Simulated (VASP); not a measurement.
# AlCo3 (Pm-3m) in VASP: a series of runs, part 2 of 2

VASP 6.6.1.

## (4) Single point, PBEsol, collinear spin, ferromagnetic start

This run uses another cell than the first one, of 13.48 Å³/atom.

Input file INCAR:

```
SYSTEM = AlCo3
PREC = Accurate ; ENCUT = 520
EDIFF = 1E-6 ; ISMEAR = 0
SIGMA = 0.1 ; LREAL = .FALSE.
LASPH = .TRUE. ; NELM = 150
ALGO = Normal ; ISIF = 2
LWAVE = .FALSE. ; LCHARG = .FALSE.
ISPIN = 2 ; MAGMOM = 0 3 3 3
LORBIT = 11 ; LMAXMIX = 4
GGA = PS ; NBANDS = 27
```

Input file KPOINTS:

```
regular mesh
0
G
  12 12 12
  0 0 0
```

Input file POSCAR:

```
AlCo3
1.0
    3.7777255043      0.0000000000      0.0000000000
    0.0000000000      3.7777255043      0.0000000000
    0.0000000000      0.0000000000      3.7777255043
Al Co
1 3
Direct
    0.0000000000      0.0000000000      0.0000000000
    0.5000000000      0.5000000000      0.0000000000
    0.5000000000      0.0000000000      0.5000000000
    0.0000000000      0.5000000000      0.5000000000
```

Potentials or basis: VASP PAW PBE potentials, release 64 (Al, Co).

On the command line:

```
cat potpaw_PBE.64/Al/POTCAR potpaw_PBE.64/Co/POTCAR > POTCAR
mpirun -np 1 vasp_std > vasp.out
```

OUTCAR:

```text
SYSTEM = AlCo3
   PREC = Accurate
   ENCUT = 520
   EDIFF = 1E-6
   ISMEAR = 0
   LREAL = .FALSE.
   LASPH = .TRUE.
   NELM = 150
   ISIF = 2
   ISPIN = 2
   LORBIT = 11
   GGA = PS

 ion  position               nearest neighbor table
   1  0.000  0.000  0.000-   2 2.67   3 2.67   4 2.67   3 2.67   4 2.67   2 2.67   4 2.67   4 2.67
                             2 2.67   3 2.67   3 2.67   2 2.67
   2  0.500  0.500  0.000-   1 2.67   3 2.67   4 2.67   3 2.67   4 2.67   1 2.67   3 2.67   3 2.67
                             1 2.67   4 2.67   4 2.67   1 2.67
   3  0.500  0.000  0.500-   1 2.67   2 2.67   4 2.67   1 2.67   2 2.67   2 2.67   4 2.67   2 2.67
                             1 2.67   4 2.67   1 2.67   4 2.67
   4  0.000  0.500  0.500-   1 2.67   2 2.67   3 2.67   1 2.67   2 2.67   1 2.67   3 2.67   1 2.67
                             2 2.67   3 2.67   2 2.67   3 2.67

  LATTYP: Found a simple cubic cell.
 ALAT       =     3.7777255043

  Lattice vectors:

 A1 = (   3.7777255043,   0.0000000000,   0.0000000000)
 A2 = (   0.0000000000,   3.7777255043,   0.0000000000)
 A3 = (   0.0000000000,   0.0000000000,   3.7777255043)

Analysis of symmetry for initial positions (statically):
[... 1650 lines left out ...]
  --------------------------------------------------------------------------------------
  -------------------------------------------------------------------------------------
  Total       -9.0020540     -9.0020540     -9.0020540      0.0000000      0.0000000     -0.0000000
  in kB     -267.5229225   -267.5229225   -267.5229225      0.0000000      0.0000000     -0.0000000
  external PRESSURE =    -267.5229225 kB  Pullay stress =       0.0000000 kB

 VOLUME and BASIS-vectors are now :
 -----------------------------------------------------------------------------
  energy-cutoff  :      520.00
  volume of cell :       53.91
      direct lattice vectors                 reciprocal lattice vectors
     3.777725504  0.000000000  0.000000000     0.264709545  0.000000000  0.000000000
     0.000000000  3.777725504  0.000000000     0.000000000  0.264709545  0.000000000
     0.000000000  0.000000000  3.777725504     0.000000000  0.000000000  0.264709545

 POSITION                                       TOTAL-FORCE (eV/Angst)
 -----------------------------------------------------------------------------------
      0.00000      0.00000      0.00000         0.000000      0.000000      0.000000
      1.88886      1.88886      0.00000         0.000000      0.000000      0.000000
      1.88886      0.00000      1.88886         0.000000      0.000000      0.000000
      0.00000      1.88886      1.88886         0.000000      0.000000      0.000000
 -----------------------------------------------------------------------------------
    total drift:                                0.000000      0.000000      0.000000

  FREE ENERGIE OF THE ION-ELECTRON SYSTEM (eV)
  ---------------------------------------------------
  free  energy   TOTEN  =       -27.0229624550 eV

  energy  without entropy=      -26.9816415798  energy(sigma->0) =      -27.00230202

 total charge

# of ion       s       p       d       tot
------------------------------------------
    1        0.395   0.349   0.000   0.744
    2        0.410   0.389   7.231   8.030
    3        0.410   0.389   7.231   8.030
    4        0.410   0.389   7.231   8.030
--------------------------------------------------
tot          1.625   1.516  21.694  24.835

 magnetization (x)

# of ion       s       p       d       tot
------------------------------------------
    1       -0.003  -0.039   0.000  -0.042
    2       -0.003  -0.010   1.437   1.424
    3       -0.003  -0.010   1.437   1.424
    4       -0.003  -0.010   1.437   1.424
--------------------------------------------------
tot         -0.013  -0.068   4.310   4.229
```

OSZICAR:

```text
N       E                     dE             d eps       ncg     rms          rms(c)
DAV:   1     0.171778621739E+03    0.17178E+03   -0.12456E+04  9096   0.127E+03
DAV:   2    -0.219702689298E+02   -0.19375E+03   -0.18033E+03  9099   0.266E+02
DAV:   3    -0.312258697468E+02   -0.92556E+01   -0.88738E+01 10134   0.768E+01
DAV:   4    -0.313967503031E+02   -0.17088E+00   -0.17062E+00 10893   0.935E+00
DAV:   5    -0.314041480421E+02   -0.73977E-02   -0.73972E-02 11817   0.169E+00    0.198E+01
DAV:   6    -0.327219719002E+02   -0.13178E+01   -0.47070E+01 10636   0.106E+02    0.240E+01
DAV:   7    -0.270755681997E+02    0.56464E+01   -0.15389E+01 10689   0.573E+01    0.398E+00
DAV:   8    -0.270570646081E+02    0.18504E-01   -0.28898E-01  9836   0.360E+00    0.175E+00
DAV:   9    -0.270327175515E+02    0.24347E-01   -0.21893E-02 13222   0.125E+00    0.877E-01
DAV:  10    -0.270244197293E+02    0.82978E-02   -0.20379E-02 11536   0.103E+00    0.348E-01
DAV:  11    -0.270231503582E+02    0.12694E-02   -0.20106E-03 11816   0.493E-01    0.206E-01
DAV:  12    -0.270230063341E+02    0.14402E-03   -0.23210E-03 13353   0.253E-01    0.134E-01
DAV:  13    -0.270229910415E+02    0.15293E-04   -0.28427E-04 12333   0.232E-01    0.662E-02
DAV:  14    -0.270229669849E+02    0.24057E-04   -0.92487E-05 13671   0.101E-01    0.374E-02
DAV:  15    -0.270229624508E+02    0.45340E-05   -0.14924E-05 10286   0.337E-02    0.133E-02
DAV:  16    -0.270229624550E+02   -0.41377E-08   -0.69450E-07  5256   0.808E-03
   1 F= -.27022962E+02 E0= -.27002302E+02  d E =-.413209E-01  mag=     4.0824
```

Wall time 2.5 min (1 thread of Intel Xeon Platinum 8488C (Sapphire Rapids), shared host); peak memory 0.29 GiB.

What came out:

| Quantity | Value |
| --- | --- |
| Free energy | -27.0230 eV |
| Pressure | -26.8 GPa |
| Net moment | 4.08 μB per cell |
| Site moments | Al -0.04; Co +1.42 μB |
| Valence electrons inside the program's atomic spheres | Al 0.74; Co 8.03 |

Levels at points of the mesh, in eV from the Fermi level:
Spin up:
| k point | band 14 | band 15 | band 16 | band 17 | band 18 | band 19 | band 20 | band 21 |
| --- | --- | --- | --- | --- | --- | --- | --- | --- |
| (0.00, 0.00, 0.00) | -0.53 | -0.53 | -0.53 | 0.66 | 0.66 | 0.66 | 5.51 | 5.61 |
| (0.50, 0.00, 0.00) | -1.49 | -1.48 | -1.15 | -0.53 | 4.57 | 4.57 | 4.90 | 4.90 |
| (0.50, 0.50, 0.00) | -1.61 | -1.29 | -1.28 | -0.88 | 0.27 | 0.27 | 6.82 | 7.19 |
| (0.50, 0.50, 0.50) | -1.36 | -1.36 | -0.69 | -0.69 | -0.69 | -0.23 | 2.20 | 3.21 |
Spin down:
| k point | band 10 | band 11 | band 12 | band 13 | band 14 | band 15 | band 16 | band 17 |
| --- | --- | --- | --- | --- | --- | --- | --- | --- |
| (0.00, 0.00, 0.00) | -0.32 | 0.49 | 0.49 | 0.63 | 0.63 | 0.63 | 0.82 | 0.91 |
| (0.50, 0.00, 0.00) | -0.71 | -0.62 | -0.18 | -0.18 | -0.14 | 0.05 | 0.55 | 0.91 |
| (0.50, 0.50, 0.00) | -0.95 | -0.29 | -0.27 | -0.21 | -0.21 | 0.07 | 0.07 | 0.21 |
| (0.50, 0.50, 0.50) | -0.91 | -0.22 | -0.22 | -0.22 | -0.15 | -0.03 | -0.03 | 0.78 |

Caveat: the cell stands under tension; the PAW data sets were made with another functional, which shifts forces and pressure a little.

## (5) Overview

| level | cell | gap on the mesh (eV) | pressure (GPa) | moment (μB) |
| --- | --- | --- | --- | --- |
| r2SCAN | a = 3.586 Å, 4 atoms | none | -0.2 | 4.55 |
| PBEsol | a = 3.690 Å, 4 atoms | none | -20.7 | 3.98 |
| PBEsol | a = 3.778 Å, 4 atoms | none | -26.8 | 4.08 |

Alike in all rows: task single point; potentials or basis VASP PAW PBE potentials, release 64 (Al, Co); spin collinear, ferromagnetic start; k mesh 12 × 12 × 12; cutoff (eV) 520; smearing gaussian 0.1 eV.

Caveats: the PAW data sets were made with another functional, which shifts forces and pressure a little; the cell stands under tension (at least some runs).

Absolute energies hang on the potentials; compare differences alone.
